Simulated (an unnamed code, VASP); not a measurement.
## MoS2 in VASP and in the unnamed code

```
Mo S
1.0
     3.18427    0.00000    0.00000
    -1.59214    2.75766    0.00000
     0.00000    0.00000   28.41881
Mo S
3 6
Direct
  0.66667 0.33333 0.00000
  0.33333 0.66667 0.77144
  0.33333 0.66667 0.22856
  0.33333 0.66667 0.05288
  0.66667 0.33333 0.82432
  0.66667 0.33333 0.28142
  0.33333 0.66667 0.94360
  0.66667 0.33333 0.71506
  0.66667 0.33333 0.17216
```

Change from the starting cell: all S atoms moved +0.050 Å, as atom 4 towards its neighbour atom 7 (S) at 3.105 Å.

Alike in both runs: task single point; functional r2SCAN; k mesh 12 × 12 × 1; occupations gaussian, width 0.05 eV; no spin polarisation.

|  | VASP | unnamed code |
| --- | --- | --- |
| version | VASP 6.6.1 | unnamed code |
| potentials or method | VASP PAW PBE potentials, release 64 (Mo_sv, S) | scalar-relativistic, plane waves, PAW |
| plane-wave cutoff (eV) | 520 | 500 |
| valence electrons in the cell | 78 | 78 |

```csv
,VASP,unnamed code,unnamed code less VASP
gap on the k mesh at the Fermi level (eV),1.18,1.16,-0.020
least direct gap on the mesh (eV),1.66,1.65,-0.013
rms of the force components (eV/Å),0.635,0.636,+0.0007
```

VASP's potentials were made for PBE, not for r2SCAN. Atom by atom the forces differ by 0.002 eV/Å (rms over components).

Run times:

|  | VASP | unnamed code |
| --- | --- | --- |
| wall time | not given | 23 s |
| run on | 1 core | 2 threads |
| processor | virtual AMD Turin | virtual AMD Turin (Zen 5) |
| launch command | `mpirun -np 1 vasp_std > vasp.out` | `dft run input.yaml --threads 2 --pin off --max-ram 5120MiB --backend cpu --events-out ev --progress --plain --runs-dir out` |

Each run was timed once on a host shared with other jobs, which can slow it. A run may also have computed things that aren't shown. The unnamed code was a development build. These times show the scale of the cost.
